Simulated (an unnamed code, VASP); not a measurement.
## One calculation of WS2, two programs

Contents of INCAR:

```
ALGO = Normal
EDIFF = 1E-6
ENCUT = 520
GGA = PS
ISIF = 2
ISMEAR = 0
LASPH = T
LCHARG = F
LREAL = F
LWAVE = F
NBANDS = 35
NELM = 60
PREC = Accurate
SIGMA = 0.05
```

KPOINTS

```
k-points
0
Gamma
  12 12 1
```

Contents of POSCAR:

```
WS2
1.0
    3.1457762248      0.0000000000      0.0000000000
   -1.5728881124      2.7243221253      0.0000000000
    0.0000000000      0.0000000000     33.9068421692
W S
2 4
Direct
    0.3333333333      0.6666666667      0.5000000000
    0.3333333333      0.6666666667      0.0000000000
    0.6843944863      0.3463109980      0.4537880746
    0.6666666667      0.3333333333      0.9537880746
    0.6666666667      0.3333333333      0.0462119254
    0.6489388470      0.3203556686      0.5462119254
```

Input for the unnamed code:

```yaml
crystal:
  lattice:
    - [3.1457762248, 0.0, 0.0]
    - [-1.5728881124, 2.7243221253, 0.0]
    - [0.0, 0.0, 33.9068421692]
  atoms:
    - { symbol: W, position: [0.3333333333, 0.6666666667, 0.5] }
    - { symbol: W, position: [0.3333333333, 0.6666666667, 0.0] }
    - { symbol: S, position: [0.6843944863, 0.346310998, 0.4537880746] }
    - { symbol: S, position: [0.6666666667, 0.3333333333, 0.9537880746] }
    - { symbol: S, position: [0.6666666667, 0.3333333333, 0.0462119254] }
    - { symbol: S, position: [0.648938847, 0.3203556686, 0.5462119254] }
basis:
  ecutwfc: 420
kpoints:
  mp_grid: { grid: [12, 12, 1] }
hamiltonian:
  xc: pbesol
scf:
  occupations: { method: gaussian, width: 0.05 }
output:
  forces: true
  stress: true
  eigenvalues: true
```

Change from the starting cell: mode 7 (295.3 1/cm) frozen in, largest displacement +0.050 Å.

Alike in both runs: task single point; functional PBEsol; k mesh 12 × 12 × 1; occupations gaussian, width 0.05 eV; no spin polarisation.

```csv
,VASP,unnamed code
version,VASP 6.6.1,unnamed code
potentials or method,"VASP PAW PBE potentials, release 64 (W_sv, S)","scalar-relativistic, plane waves, PAW"
plane-wave cutoff (eV),520,420
valence electrons in the cell,52,52
```

The unnamed code gave:

| Quantity | Value |
| --- | --- |
| gap on the k mesh at the Fermi level (eV) | 1.93 |
| least direct gap on the mesh (eV) | 1.93 |
| rms of the force components (eV/Å) | 0.172 |

Question: Which values does VASP return?

Answer: gap on the k mesh at the Fermi level (eV): 1.94; least direct gap on the mesh (eV): 1.94; rms of the force components (eV/Å): 0.173.

VASP's potentials were made for PBE, not for PBEsol. Atom by atom the forces differ by 0.011 eV/Å (rms over components).

Neither program's run includes spin-orbit coupling.

Cost of the runs:

|  | unnamed code | VASP |
| --- | --- | --- |
| wall time | 35 s | not given |
| run on | 2 threads | 1 core |
| processor | Arm Neoverse V1 | Intel Xeon Platinum 8488C (Sapphire Rapids) |
| launch command | `dft run input.yaml --threads 2 --pin off --max-ram 5120MiB --backend cpu --events-out ev --progress --plain --runs-dir out` | `mpirun -np 1 vasp_std > vasp.out` |

Each run was timed once on a host shared with other jobs, which can slow it. A run may also have computed things that aren't shown. The unnamed code was a development build.
